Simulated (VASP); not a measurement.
# Eu (Im-3m) in VASP: single point with LDA

Aim: the single point of Eu with LDA.

Everything below comes from runs of VASP 6.6.1. Logs are shortened: lines on timing, memory, paths and dates and some standing lists are left out, and cuts for length are marked.

### 1 The cell of the first run

Symmetry: Im-3m, No. 229, cubic system. Conventional cell: a = 4.606 Å, b = 4.606 Å, c = 4.606 Å, α = 90.00°, β = 90.00°, γ = 90.00°. Eu (site symmetry m-3m) has 14 Eu at 3.99 to 4.61 Å within 5.2 Å.

### 2 Single point, LDA, collinear spin, ferromagnetic start

Input file INCAR:

```
SYSTEM = Eu
PREC = Accurate
ENCUT = 600
EDIFF = 1E-6
ISMEAR = 1
SIGMA = 0.1
LREAL = .False.
LASPH = .True.
NELM = 200
ALGO = Normal
ISIF = 2
LWAVE = .False.
LCHARG = .True.
ISPIN = 2
MAGMOM = 9.1
LORBIT = 11
LMAXMIX = 6
GGA = CA
LELF = .True.
LVHAR = .True.
NBANDS = 18
GGA_COMPAT = .False.
```

Input file KPOINTS:

```
regular mesh
0
Gamma
  9 9 9
  0 0 0
```

Input file POSCAR:

```
Eu
1.0
   -2.3030000000      2.3030000000      2.3030000000
    2.3030000000     -2.3030000000      2.3030000000
    2.3030000000      2.3030000000     -2.3030000000
Eu
1
Direct
    0.0000000000      0.0000000000      0.0000000000
```

Potentials or basis: VASP PAW PBE potentials, release 64 (Eu).

Command:

```bash
$ cat potpaw_PBE.64/Eu/POTCAR > POTCAR
$ mpirun -np 1 vasp_std > vasp.out
```

OUTCAR:

```text
SYSTEM = Eu
   PREC = Accurate
   ENCUT = 600
   EDIFF = 1E-6
   ISMEAR = 1
   LREAL = .False.
   LASPH = .True.
   NELM = 200
   ISIF = 2
   ISPIN = 2
   LORBIT = 11
   GGA = CA

 ion  position               nearest neighbor table
   1  0.000  0.000  0.000-

  LATTYP: Found a body centered cubic cell.
 ALAT       =     4.6060000000

  Lattice vectors:

 A1 = (  -2.3030000000,   2.3030000000,   2.3030000000)
 A2 = (   2.3030000000,  -2.3030000000,   2.3030000000)
 A3 = (   2.3030000000,   2.3030000000,  -2.3030000000)

Analysis of symmetry for initial positions (statically):
=====================================================================
 Subroutine PRICEL returns:
 Original cell was already a primitive cell.

 Routine SETGRP: Setting up the symmetry group for a
 body centered cubic supercell.

 Subroutine GETGRP returns: Found 48 space group operations
 (whereof 48 operations were pure point group operations)
 out of a pool of 48 trial point group operations.

The static configuration has the point symmetry O_h .

Analysis of symmetry for dynamics (positions and initial velocities):
=====================================================================
 Subroutine PRICEL returns:
 Original cell was already a primitive cell.

 Routine SETGRP: Setting up the symmetry group for a
 body centered cubic supercell.

 Subroutine GETGRP returns: Found 48 space group operations
 (whereof 48 operations were pure point group operations)
 out of a pool of 48 trial point group operations.

The dynamic configuration has the point symmetry O_h .

Analysis of structural, dynamic, and magnetic symmetry:
=====================================================================
 Subroutine PRICEL returns:
 Original cell was already a primitive cell.

 Routine SETGRP: Setting up the symmetry group for a
 body centered cubic supercell.

 Subroutine GETGRP returns: Found 48 space group operations
 (whereof 48 operations were pure point group operations)
 out of a pool of 48 trial point group operations.

The overall configuration has the point symmetry O_h .

 Subroutine INISYM returns: Found 48 space group operations
 (whereof 48 operations are pure point group operations),
 and found     1 'primitive' translations

----------------------------------------------------------------------------------------

                                     Primitive cell

  volume of cell :      48.8587

  direct lattice vectors                    reciprocal lattice vectors
    -2.303000000  2.303000000  2.303000000     0.000000000  0.217108120  0.217108120
     2.303000000 -2.303000000  2.303000000     0.217108120  0.000000000  0.217108120
     2.303000000  2.303000000 -2.303000000     0.217108120  0.217108120  0.000000000

  length of vectors
     3.988913010  3.988913010  3.988913010     0.307037248  0.307037248  0.307037248

  position of ions in fractional coordinates (direct lattice)
     0.000000000  0.000000000  0.000000000

  ion indices of the primitive-cell ions
   primitive index   ion index
                 1           1

----------------------------------------------------------------------------------------

 KPOINTS: regular mesh

Automatic generation of k-mesh.
 Grid dimensions read from file:
 generate k-points for:    9    9    9

 Generating k-lattice:

  Cartesian coordinates                     Fractional coordinates (reciprocal lattice)
     0.000000000  0.024123124  0.024123124     0.111111111  0.000000000  0.000000000
     0.024123124  0.000000000  0.024123124     0.000000000  0.111111111  0.000000000
     0.024123124  0.024123124  0.000000000     0.000000000  0.000000000  0.111111111

  Length of vectors
     0.034115250  0.034115250  0.034115250

  Shift w.r.t. Gamma in fractional coordinates (k-lattice)
     0.000000000  0.000000000  0.000000000

 Subroutine IBZKPT returns following result:
 ===========================================

 Found     35 irreducible k-points:

 Following reciprocal coordinates:
            Coordinates               Weight
  0.000000  0.000000  0.000000      1.000000
  0.111111  0.000000  0.000000     12.000000
  0.222222  0.000000  0.000000     12.000000
  0.333333  0.000000  0.000000     12.000000
  0.444444  0.000000  0.000000     12.000000
  0.111111  0.111111  0.000000     24.000000
[... 16 lines left out ...]
 -0.333333  0.444444  0.111111     48.000000
 -0.444444 -0.444444  0.111111     24.000000
 [... further k-points ...]
   k-points           NKPTS =     35   k-points in BZ     NKDIM =     35   number of bands    NBANDS=     18
   number of dos      NEDOS =    301   number of ions     NIONS =      1
   total plane-waves  NPLWV =  32768
   dimension x,y,z NGX =    32 NGY =   32 NGZ =   32
   dimension x,y,z NGXF=    64 NGYF=   64 NGZF=   64
   ions per type =               1
   NGX,Y,Z   is equivalent  to a cutoff of  13.34, 13.34, 13.34 a.u.
   NGXF,Y,Z  is equivalent  to a cutoff of  26.67, 26.67, 26.67 a.u.
 SYSTEM =  Eu
   PREC   = accura    normal or accurate (medium, high low for compatibility)
   ISTART =      0    job   : 0-new  1-cont  2-samecut
   ICHARG =      2    charge: 1-file 2-atom 10-const
   ISPIN  =      2    spin polarized calculation?
   LNONCOLLINEAR =      F non collinear calculations
   LSORBIT =      F    spin-orbit coupling
   LASPH  =      T    aspherical Exc in radial PAW
   ENCUT  =  600.0 eV  44.10 Ry    6.64 a.u.   7.97  7.97  7.97*2*pi/ulx,y,z
   NELM   =    200;   NELMIN=  2; NELMDL= -5     # of ELM steps
   EDIFF  = 0.1E-05   stopping-criterion for ELM
   LREAL  =      F    real-space projection
   EDIFFG = 0.1E-04   stopping-criterion for IOM
   NSW    =      0    number of steps for IOM
   IBRION =     -1    ionic relax: 0-MD 1-quasi-New 2-CG
   NFREE  =      0    steps in history (QN), initial steepest desc. (CG)
   ISIF   =      2    stress and relaxation
   ISYM   =      2    0-nonsym 1-usesym 2-fastsym
   POTIM  = 0.5000    time-step for ionic-motion
   TEBEG  =    0.0;   TEEND  =   0.0 temperature during run
   PSTRESS=    0.0 pullay stress
   NELECT =      17.0000    total number of electrons
   NUPDOWN=      -1.0000    fix difference up-down
   EMIN   =  10.00;   EMAX   =-10.00  energy-range for DOS
   EFERMI =   0.00;   METHOD = LEGACY
   ISMEAR =     1;   SIGMA  =   0.10  broadening in eV -4-tet -1-fermi 0-gaus
   EFERMI_NEDOS =   21; number of points for ismear=-14 and -15
   IALGO  =     38    algorithm
   IMIX   =      4    mixing-type and parameters
     AMIX     =   0.40;   BMIX     =  1.00
     AMIX_MAG =   1.60;   BMIX_MAG =  1.00
  volume/ion in A,a.u.               =      48.86       329.71
  Fermi-wavevector in a.u.,A,eV,Ry     =   1.151447  2.175919 18.039008  1.325830
  Thomas-Fermi vector in A             =   2.288104
   LORBIT       =     11    0 simple, 1 ext, 2 COOP (PROOUT), +10 PAW based schemes
   GGA     = CA    functional components
   LHFCALC =     F    Hartree Fock is set to
   AEXX    =    0.0000 exact exchange contribution
   IVDW    =     0    specifies the selected vdW correction
   LEPSILON=     F    determine dielectric tensor
   LRPA    =     F    only Hartree local field effects (RPA)
 spin polarized calculation
 Methfessel and Paxton  Order N= 1 SIGMA  =   0.10
  energy-cutoff  :      600.00
  volume of cell :       48.86
 maximum number of plane-waves:      1650
   NGX = 15   NGY = 15   NGZ = 15

 number of electron      17.0000002 magnetization       7.2377068

 Free energy of the ion-electron system (eV)
  ---------------------------------------------------
  ext. energy  EPLUGINS =         0.00000000
  ---------------------------------------------------
  free energy    TOTEN  =       -11.18306465 eV

  energy without entropy =      -11.18317768  energy(sigma->0) =      -11.18310232

 E-fermi :   1.3628     XC(G=0):  -8.5134

 val. band max:        1.3625841944   @ k =  -0.3333  -0.4444   0.1111
 cond. band min:       1.3910048147   @ k =  -0.4444   0.4444   0.2222
 fundamental gap:      0.0284206203
 Fermi energy:         1.3627716024

 spin component 1

 k-point     1 :       0.0000    0.0000    0.0000
  band No.  band energies     occupation
      1     -40.1595      1.00000
      2     -18.9519      1.00000
      3     -18.9519      1.00000
      4     -18.9519      1.00000
      5      -2.7477      1.00000
      6       0.8350      1.00000
[... 10 lines left out ...]
     17       4.4752      0.00000
     18      10.2605      0.00000

 k-point     2 :       0.1111    0.0000    0.0000
  band No.  band energies     occupation
      1     -40.1574      1.00000
      2     -18.9856      1.00000
      3     -18.9630      1.00000
      4     -18.9519      1.00000
      5      -2.5038      1.00000
      6       0.8343      1.00000
[... 10 lines left out ...]
     17       4.4891      0.00000
     18      10.4445      0.00000

 k-point     3 :       0.2222    0.0000    0.0000
  band No.  band energies     occupation
      1     -40.1519      1.00000
      2     -19.0694      1.00000
      3     -18.9909      1.00000
      4     -18.9518      1.00000
      5      -1.8300      1.00000
      6       0.8351      1.00000
[... 10 lines left out ...]
     17       4.5621      0.00000
     18      10.2177      0.00000

 k-point     4 :       0.3333    0.0000    0.0000
  band No.  band energies     occupation
      1     -40.1458      1.00000
      2     -19.1622      1.00000
      3     -19.0225      1.00000
      4     -18.9518      1.00000
      5      -0.9378      1.00000
      6       0.8422      1.00000
[... 375 lines left out ...]
      4     -18.9761      1.00000
      5      -0.0724      1.00000
      6       0.8286      1.00000
[... 10 lines left out ...]
     17       6.0428      0.00000
     18       7.3706      0.00000

 k-point    23 :      -0.3333    0.4444    0.1111
  band No.  band energies     occupation
      1     -40.1396      1.00000
      2     -19.1807      1.00000
      3     -19.0721      1.00000
      4     -18.9968      1.00000
      5      -0.0101      1.00000
      6       0.8074      1.00000
[... 10 lines left out ...]
     17       5.7669      0.00000
     18       7.6469      0.00000

 k-point    24 :      -0.4444   -0.4444    0.1111
  band No.  band energies     occupation
      1     -40.1377      1.00000
      2     -19.2024      1.00000
      3     -19.0869      1.00000
      4     -18.9965      1.00000
      5       0.3586      1.00000
      6       0.8291      1.00000
[... 10 lines left out ...]
     17       6.5424      0.00000
     18       6.7694      0.00000

 [... further k-points ...]

 spin component 2

 k-point     1 :       0.0000    0.0000    0.0000
  band No.  band energies     occupation
      1     -37.3157      1.00000
      2     -16.7808      1.00000
      3     -16.7808      1.00000
      4     -16.7808      1.00000
      5      -2.2034      1.00000
      6       3.8110      0.00000
[... 10 lines left out ...]
     17       5.4822      0.00000
     18      11.0419      0.00000

 k-point     2 :       0.1111    0.0000    0.0000
  band No.  band energies     occupation
      1     -37.3129      1.00000
      2     -16.8244      1.00000
      3     -16.7948      1.00000
      4     -16.7809      1.00000
      5      -1.9498      1.00000
      6       3.5882      0.00000
[... 10 lines left out ...]
     17       5.5931      0.00000
     18      11.2353      0.00000

 k-point     3 :       0.2222    0.0000    0.0000
  band No.  band energies     occupation
      1     -37.3058      1.00000
      2     -16.9320      1.00000
      3     -16.8297      1.00000
      4     -16.7812      1.00000
      5      -1.2540      1.00000
      6       3.0695     -0.00000
[... 10 lines left out ...]
     17       5.7758      0.00000
     18      11.0656      0.00000

 k-point     4 :       0.3333    0.0000    0.0000
  band No.  band energies     occupation
      1     -37.2977      1.00000
      2     -17.0502      1.00000
      3     -16.8690      1.00000
      4     -16.7815      1.00000
      5      -0.3424      1.00000
      6       2.5569     -0.00000
[... 375 lines left out ...]
      4     -16.8123      1.00000
      5       0.5503      1.00000
      6       2.2713     -0.00000
[... 10 lines left out ...]
     17       7.2409      0.00000
     18       8.4746      0.00000

 k-point    23 :      -0.3333    0.4444    0.1111
  band No.  band energies     occupation
      1     -37.2898      1.00000
      2     -17.0726      1.00000
      3     -16.9324      1.00000
      4     -16.8378      1.00000
      5       0.6251      1.00000
      6       2.1411     -0.00000
[... 10 lines left out ...]
     17       6.9446      0.00000
     18       8.6977      0.00000

 k-point    24 :      -0.4444   -0.4444    0.1111
  band No.  band energies     occupation
      1     -37.2873      1.00000
      2     -17.0997      1.00000
      3     -16.9510      1.00000
      4     -16.8375      1.00000
      5       1.0373      1.00002
      6       2.0591     -0.00000
[... 10 lines left out ...]
     17       7.7114      0.00000
     18       7.8638      0.00000

 [... further k-points ...]

------------------------ aborting loop because EDIFF is reached ----------------------------------------

  FORCE on cell =-STRESS in cart. coord.  units (eV):
  Direction    XX          YY          ZZ          XY          YZ          ZX
  --------------------------------------------------------------------------------------
  -------------------------------------------------------------------------------------
  Total       -1.1800612     -1.1800612     -1.1800612      0.0000000      0.0000000      0.0000000
  in kB      -38.6966449    -38.6966449    -38.6966449      0.0000000      0.0000000      0.0000000
  external PRESSURE =     -38.6966449 kB  Pullay stress =       0.0000000 kB

 VOLUME and BASIS-vectors are now :
 -----------------------------------------------------------------------------
  energy-cutoff  :      600.00
  volume of cell :       48.86
      direct lattice vectors                 reciprocal lattice vectors
    -2.303000000  2.303000000  2.303000000     0.000000000  0.217108120  0.217108120
     2.303000000 -2.303000000  2.303000000     0.217108120  0.000000000  0.217108120
     2.303000000  2.303000000 -2.303000000     0.217108120  0.217108120  0.000000000

 POSITION                                       TOTAL-FORCE (eV/Angst)
 -----------------------------------------------------------------------------------
      0.00000      0.00000      0.00000        -0.000000     -0.000000     -0.000000
 -----------------------------------------------------------------------------------
    total drift:                               -0.000000      0.000000      0.000000

  FREE ENERGIE OF THE ION-ELECTRON SYSTEM (eV)
  ---------------------------------------------------
  free  energy   TOTEN  =       -11.1830646494 eV

  energy  without entropy=      -11.1831776761  energy(sigma->0) =      -11.18310232

 total charge

# of ion       s       p       d       f       tot
--------------------------------------------------
    1        2.077   5.659   0.237   6.686  14.659

 magnetization (x)

# of ion       s       p       d       f       tot
--------------------------------------------------
    1       -0.001  -0.079   0.100   6.684   6.704
```

Run time: 2 min. Hardware: 1 thread of Intel Xeon 8259CL, shared host; peak memory 0.21 GiB.

What came out:

```
Free energy                                           : -11.1831 eV
Pressure                                              : -3.9 GPa
Net moment                                            : 7.24 μB per cell
Site moments                                          : Eu +6.70 μB
Valence electrons inside the program's atomic spheres : Eu 14.66
```

Levels at points of the mesh, in eV from the Fermi level:
Spin up:
```tsv
k point	band 8	band 9	band 10	band 11	band 12	band 13	band 14	band 15	band 16	band 17
(0.00, 0.00, 0.00)	-0.53	-0.40	-0.40	-0.40	-0.36	1.58	1.58	1.58	3.11	3.11
```
Spin down:
```
           k point  band 2  band 3  band 4  band 5  band 6  band 7  band 8  band 9
(0.00, 0.00, 0.00)  -18.14  -18.14  -18.14   -3.57    2.45    2.45    2.45    3.63
```

Caveat: the cell stands under tension; the PAW data sets were made with another functional, which shifts forces and pressure a little; spin-orbit coupling is left out, which moves the levels of the heavy elements; semilocal functionals describe open f shells poorly, which spoils levels, moments and volumes.
